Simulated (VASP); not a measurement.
# CdBrCl in VASP: further runs

The runs below take CdBrCl through single point, with PBE+D3(BJ).

Everything below comes from runs of VASP 6.6.1. Logs are shortened: lines on timing, memory, paths and dates and some standing lists are left out, and cuts for length are marked.

### 1 The cell of the first run

The cell holds a slab with vacuum, 3 atoms: a = 3.780 Å, b = 3.780 Å, c = 32.000 Å, α = 90.00°, β = 90.00°, γ = 120.00°.

### 2 Single point, PBE+D3(BJ)

Contents of INCAR:

```
PREC = Accurate ; ENCUT = 400
EDIFF = 1E-6 ; ISMEAR = 0
SIGMA = 0.02 ; LREAL = F
LASPH = T ; NELM = 120
ALGO = Normal ; ISIF = 2
LWAVE = F ; LCHARG = T
LDIPOL = T ; IDIPOL = 3
DIPOL = 0.5 0.5 0.500 ; GGA = PE
IVDW = 12 ; LELF = T
LVHAR = T ; LVACPOTAV = T
NBANDS = 20 ; GGA_COMPAT = F
NELMDL = -8
```

Contents of KPOINTS:

```
Automatic mesh
0
Gamma
  9 9 1
```

Contents of POSCAR:

```
CdBrCl
1.0
    3.7795901290      0.0000000000      0.0000000000
   -1.8897950645      3.2732210676      0.0000000000
    0.0000000000      0.0000000000     32.0000000000
Cd Cl Br
1 1 1
Direct
    0.0000000000      0.0000000000      0.5019277553
    0.3333333333      0.6666666667      0.5516272125
    0.3333333333      0.6666666667      0.4464450322
```

Potentials or basis: VASP PAW PBE potentials, release 64 (Cd, Cl, Br).

Launch:

```sh
$ cat potpaw_PBE.64/Cd/POTCAR potpaw_PBE.64/Cl/POTCAR potpaw_PBE.64/Br/POTCAR > POTCAR
$ mpirun -np 1 vasp_std > vasp.out
```

OUTCAR:

```text
PREC = Accurate
   ENCUT = 400
   EDIFF = 1E-6
   ISMEAR = 0
   LREAL = F
   LASPH = T
   NELM = 120
   ISIF = 2
   GGA = PE
   IVDW = 12
   NELMDL = -8
 IVDW          = 12

 ion  position               nearest neighbor table
   1  0.000  0.000  0.502-   2 2.70   2 2.70   2 2.70   3 2.81   3 2.81   3 2.81
   2  0.333  0.667  0.552-   1 2.70   1 2.70   1 2.70
   3  0.333  0.667  0.446-   1 2.81   1 2.81   1 2.81

  LATTYP: Found a hexagonal cell.
 ALAT       =     3.7795901290
 C/A-ratio  =     8.4665265036

  Lattice vectors:

 A1 = (   3.7795901290,   0.0000000000,   0.0000000000)
 A2 = (  -1.8897950645,   3.2732210676,   0.0000000000)
 A3 = (   0.0000000000,   0.0000000000,  32.0000000000)

Analysis of symmetry for initial positions (statically):
=====================================================================
 Subroutine PRICEL returns:
 Original cell was already a primitive cell.

 Routine SETGRP: Setting up the symmetry group for a
 hexagonal supercell.

 Subroutine GETGRP returns: Found  6 space group operations
 (whereof  6 operations were pure point group operations)
 out of a pool of 24 trial point group operations.

The static configuration has the point symmetry C_3v.

Analysis of symmetry for dynamics (positions and initial velocities):
=====================================================================
 Subroutine PRICEL returns:
 Original cell was already a primitive cell.

 Routine SETGRP: Setting up the symmetry group for a
 hexagonal supercell.

 Subroutine GETGRP returns: Found  6 space group operations
 (whereof  6 operations were pure point group operations)
 out of a pool of 24 trial point group operations.

The dynamic configuration has the point symmetry C_3v.

 Subroutine INISYM returns: Found  6 space group operations
 (whereof  6 operations are pure point group operations),
 and found     1 'primitive' translations

----------------------------------------------------------------------------------------

                                     Primitive cell

  volume of cell :     395.8859

  direct lattice vectors                    reciprocal lattice vectors
     3.779590129  0.000000000  0.000000000     0.264578953  0.152754730  0.000000000
    -1.889795064  3.273221068  0.000000000     0.000000000  0.305509460  0.000000000
     0.000000000  0.000000000 32.000000000     0.000000000  0.000000000  0.031250000

  length of vectors
     3.779590129  3.779590129 32.000000000     0.305509460  0.305509460  0.031250000

  position of ions in fractional coordinates (direct lattice)
     0.000000000  0.000000000  0.501927755
     0.333333333  0.666666667  0.551627213
     0.333333333  0.666666667  0.446445032

  ion indices of the primitive-cell ions
   primitive index   ion index
                 1           1
                 2           2
                 3           3

----------------------------------------------------------------------------------------

 KPOINTS: Automatic mesh

Automatic generation of k-mesh.
 Grid dimensions read from file:
 generate k-points for:    9    9    1

 Generating k-lattice:

  Cartesian coordinates                     Fractional coordinates (reciprocal lattice)
     0.029397661  0.016972748  0.000000000     0.111111111  0.000000000  0.000000000
     0.000000000  0.033945496  0.000000000     0.000000000  0.111111111  0.000000000
     0.000000000  0.000000000  0.031250000     0.000000000  0.000000000  1.000000000

  Length of vectors
     0.033945496  0.033945496  0.031250000

  Shift w.r.t. Gamma in fractional coordinates (k-lattice)
     0.000000000  0.000000000  0.000000000

 Subroutine IBZKPT returns following result:
 ===========================================

 Found     12 irreducible k-points:

 Following reciprocal coordinates:
            Coordinates               Weight
  0.000000  0.000000  0.000000      1.000000
  0.111111  0.000000  0.000000      6.000000
  0.222222  0.000000  0.000000      6.000000
  0.333333 -0.000000  0.000000      6.000000
  0.444444  0.000000  0.000000      6.000000
  0.111111  0.111111  0.000000      6.000000
  0.222222  0.111111  0.000000     12.000000
  0.333333  0.111111  0.000000     12.000000
  0.444444  0.111111  0.000000      6.000000
  0.222222  0.222222  0.000000      6.000000
  0.333333  0.222222  0.000000     12.000000
  0.333333  0.333333  0.000000      2.000000
   k-points           NKPTS =     12   k-points in BZ     NKDIM =     12   number of bands    NBANDS=     20
   number of dos      NEDOS =    301   number of ions     NIONS =      3
   total plane-waves  NPLWV = 164640
   dimension x,y,z NGX =    28 NGY =   28 NGZ =  210
   dimension x,y,z NGXF=    56 NGYF=   56 NGZF=  420
   ions per type =               1   1   1
   NGX,Y,Z   is equivalent  to a cutoff of  12.32, 12.32, 10.91 a.u.
   NGXF,Y,Z  is equivalent  to a cutoff of  24.63, 24.63, 21.82 a.u.
 SYSTEM =  unknown system
   PREC   = accura    normal or accurate (medium, high low for compatibility)
   ISTART =      0    job   : 0-new  1-cont  2-samecut
   ICHARG =      2    charge: 1-file 2-atom 10-const
   ISPIN  =      1    spin polarized calculation?
   LNONCOLLINEAR =      F non collinear calculations
   LSORBIT =      F    spin-orbit coupling
   LASPH  =      T    aspherical Exc in radial PAW
   ENCUT  =  400.0 eV  29.40 Ry    5.42 a.u.   6.16  6.16 52.18*2*pi/ulx,y,z
   NELM   =    120;   NELMIN=  2; NELMDL= -8     # of ELM steps
   EDIFF  = 0.1E-05   stopping-criterion for ELM
   LREAL  =      F    real-space projection
[... 7 lines left out ...]
   TEBEG  =    0.0;   TEEND  =   0.0 temperature during run
   PSTRESS=    0.0 pullay stress
   NELECT =      26.0000    total number of electrons
   NUPDOWN=      -1.0000    fix difference up-down
   EMIN   =  10.00;   EMAX   =-10.00  energy-range for DOS
   EFERMI =   0.00;   METHOD = LEGACY
   ISMEAR =     0;   SIGMA  =   0.02  broadening in eV -4-tet -1-fermi 0-gaus
   EFERMI_NEDOS =   21; number of points for ismear=-14 and -15
   IALGO  =     38    algorithm
   IMIX   =      4    mixing-type and parameters
     AMIX     =   0.40;   BMIX     =  1.00
     AMIX_MAG =   1.60;   BMIX_MAG =  1.00
  volume/ion in A,a.u.               =     131.96       890.52
  Fermi-wavevector in a.u.,A,eV,Ry     =   0.660505  1.248173  5.935766  0.436267
  Thomas-Fermi vector in A             =   1.732973
   LORBIT       =      0    0 simple, 1 ext, 2 COOP (PROOUT), +10 PAW based schemes
   GGA     = PE    functional components
   LHFCALC =     F    Hartree Fock is set to
   AEXX    =    0.0000 exact exchange contribution
   IVDW    =    12    specifies the selected vdW correction
   LEPSILON=     F    determine dielectric tensor
   LRPA    =     F    only Hartree local field effects (RPA)
 non-spin polarized calculation
 Gauss-broadening in eV      SIGMA  =   0.02
  energy-cutoff  :      400.00
  volume of cell :      395.89
 maximum number of plane-waves:      7236
 NGX is ok and might be reduce to    28
   NGX = 13   NGY = 13   NGZ =105

 dipolmoment           0.000000      0.000000     -0.000386 electrons x Angstroem

 number of electron      26.0000011 magnetization

 dipolmoment           0.000000      0.000000      0.017428 electrons x Angstroem

 Free energy of the ion-electron system (eV)
  ---------------------------------------------------
  ext. energy  EPLUGINS =         0.00000000
  ---------------------------------------------------
  free energy    TOTEN  =        -6.77231883 eV

  energy without entropy =       -6.77231883  energy(sigma->0) =       -6.77231883

 E-fermi :  -5.5580     XC(G=0):  -2.0849

 val. band max:       -5.6723357443   @ k =   0.0000   0.0000   0.0000
 cond. band min:      -3.1407357381   @ k =   0.0000   0.0000   0.0000
 fundamental gap:      2.5316000062
 Fermi energy:        -5.5580109771

 k-point     1 :       0.0000    0.0000    0.0000
  band No.  band energies     occupation
      1     -19.7910      2.00000
      2     -19.2448      2.00000
      3     -12.9114      2.00000
      4     -12.9114      2.00000
      5     -12.8551      2.00000
      6     -12.7229      2.00000
[... 12 lines left out ...]
     19       1.9088      0.00000
     20       2.2447      0.00000

 k-point     2 :       0.1111    0.0000    0.0000
  band No.  band energies     occupation
      1     -19.7487      2.00000
      2     -19.2101      2.00000
      3     -12.9254      2.00000
      4     -12.8789      2.00000
      5     -12.8146      2.00000
      6     -12.7345      2.00000
[... 12 lines left out ...]
     19       2.0826      0.00000
     20       2.2996      0.00000

 k-point     3 :       0.2222    0.0000    0.0000
  band No.  band energies     occupation
      1     -19.6406      2.00000
      2     -19.1177      2.00000
      3     -12.9416      2.00000
      4     -12.8008      2.00000
      5     -12.7573      2.00000
      6     -12.7299      2.00000
[... 12 lines left out ...]
     19       2.2157      0.00000
     20       2.5652      0.00000

 k-point     4 :       0.3333   -0.0000    0.0000
  band No.  band energies     occupation
      1     -19.5167      2.00000
      2     -19.0035      2.00000
      3     -12.9387      2.00000
      4     -12.8054      2.00000
      5     -12.6875      2.00000
      6     -12.6847      2.00000
[... 153 lines left out ...]
 k-point    11 :       0.3333    0.2222    0.0000
  band No.  band energies     occupation
      1     -19.4020      2.00000
      2     -18.8863      2.00000
      3     -12.9369      2.00000
      4     -12.8047      2.00000
      5     -12.6788      2.00000
      6     -12.5971      2.00000
[... 12 lines left out ...]
     19       4.1119      0.00000
     20       4.5285      0.00000

 k-point    12 :       0.3333    0.3333    0.0000
  band No.  band energies     occupation
      1     -19.3812      2.00000
      2     -18.8636      2.00000
      3     -12.9694      2.00000
      4     -12.7138      2.00000
      5     -12.7069      2.00000
      6     -12.6234      2.00000
[... 12 lines left out ...]
     19       4.3395      0.00000
     20       4.4036      0.00000

------------------------ aborting loop because EDIFF is reached ----------------------------------------

 vacuum level on the upper side and lower side of the slab       (xc-potential included)        -0.051        -0.206

 Edisp (eV)   -0.59477

 E8    (eV) :    -0.2547

  FORCE on cell =-STRESS in cart. coord.  units (eV):
  Direction    XX          YY          ZZ          XY          YZ          ZX
  --------------------------------------------------------------------------------------
  -------------------------------------------------------------------------------------
  Total      -0.04608    -0.04608    -0.03848    -0.00000     0.00000     0.00000
  in kB      -0.18648    -0.18648    -0.15573    -0.00000     0.00000     0.00000
  external pressure =       -0.18 kB  Pullay stress =        0.00 kB

 VOLUME and BASIS-vectors are now :
 -----------------------------------------------------------------------------
  energy-cutoff  :      400.00
  volume of cell :      395.89
      direct lattice vectors                 reciprocal lattice vectors
     3.779590129  0.000000000  0.000000000     0.264578953  0.152754730  0.000000000
    -1.889795064  3.273221068  0.000000000     0.000000000  0.305509460  0.000000000
     0.000000000  0.000000000 32.000000000     0.000000000  0.000000000  0.031250000

 POSITION                                       TOTAL-FORCE (eV/Angst)
 -----------------------------------------------------------------------------------
      0.00000      0.00000     16.06169        -0.000000     -0.000000      0.000623
     -0.00000      2.18215     17.65207         0.000000      0.000000      0.036860
     -0.00000      2.18215     14.28624        -0.000000     -0.000000     -0.037482
 -----------------------------------------------------------------------------------
    total drift:                                0.000000     -0.000000      0.000295

  FREE ENERGIE OF THE ION-ELECTRON SYSTEM (eV)
  ---------------------------------------------------
  free  energy   TOTEN  =        -7.3670926486 eV

  energy  without entropy=       -7.3670926486  energy(sigma->0) =       -7.36709265

 vacuum level on the upper side and lower side of the slab         1.622         1.368
```

Run time: 2.4 min. Hardware: 1 thread of Intel Xeon 8481C, shared host; peak memory 0.43 GiB.

Results:

```
Free energy                            : -7.3671 eV
Largest force                          : 0.037 eV/Å
Band gap on the k mesh                 : 2.53 eV
Dispersion energy per atom             : -0.198 eV
Ionisation potential of the upper face : 7.29 eV
```

Forces on the atoms (eV/Å):
```
Cd   0.000  0.000  0.001
Cl   0.000  0.000  0.037
Br   0.000  0.000 -0.037
```

### 3 Single point, PBE+D3(BJ) (biaxial strain -0.020, then relaxed in part)

Contents of INCAR:

```
SYSTEM = CdBrCl
  PREC = Accurate
  ENCUT = 400
  EDIFF = 1E-6
  ISMEAR = 0
  SIGMA = 0.02
  LREAL = .False.
  LASPH = .True.
  NELM = 120
  ALGO = Normal
  ISIF = 2
  LWAVE = .False.
  LCHARG = .False.
  LDIPOL = .True.
  IDIPOL = 3
  DIPOL = 0.5 0.5 0.500
  GGA = PE
  IVDW = 12
  NBANDS = 20
  GGA_COMPAT = .False.
  NELMDL = -8
```

Contents of KPOINTS:

```
regular mesh
0
Gamma
  9 9 1
  0 0 0
```

Contents of POSCAR:

```
CdBrCl
1.0
    3.7039983264      0.0000000000      0.0000000000
   -1.8519991632      3.2077566463      0.0000000000
    0.0000000000      0.0000000000     32.0000000000
Cd Cl Br
1 1 1
Direct
    0.0000000000      0.0000000000      0.5019312126
    0.3333333333      0.6666666667      0.5522564381
    0.3333333333      0.6666666667      0.4458123493
```

Potentials or basis: VASP PAW PBE potentials, release 64 (Cd, Cl, Br).

Launch:

```sh
$ cat potpaw_PBE.64/Cd/POTCAR potpaw_PBE.64/Cl/POTCAR potpaw_PBE.64/Br/POTCAR > POTCAR
$ mpirun -np 1 vasp_std > vasp.out
```

Wall time 2 min (1 thread of Intel Xeon 8481C, shared host); peak memory 0.37 GiB.

The run converged. Its results:

```yaml
Free_energy: -7.3457 eV
Largest_force: 0.044 eV/Å
Band_gap_on_the_k_mesh: 2.53 eV
Dispersion_energy_per_atom: -0.206 eV
```

Forces in eV/Å, atoms in the order of the input:
```
Cd   0.000  0.000 -0.003
Cl   0.000  0.000  0.044
Br   0.000  0.000 -0.041
```

Levels at points of the mesh, in eV from the valence-band top:
```csv
k point,band 9,band 10,band 11,band 12,band 13,band 14,band 15,band 16,band 17,band 18
"(0.00, 0.00, 0.00)",-1.55,-1.04,-1.04,0.00,0.00,2.53,5.83,6.64,6.97,7.04
```

Caveat: the cell differs from its parent crystal (biaxial strain -0.020, then relaxed in part).
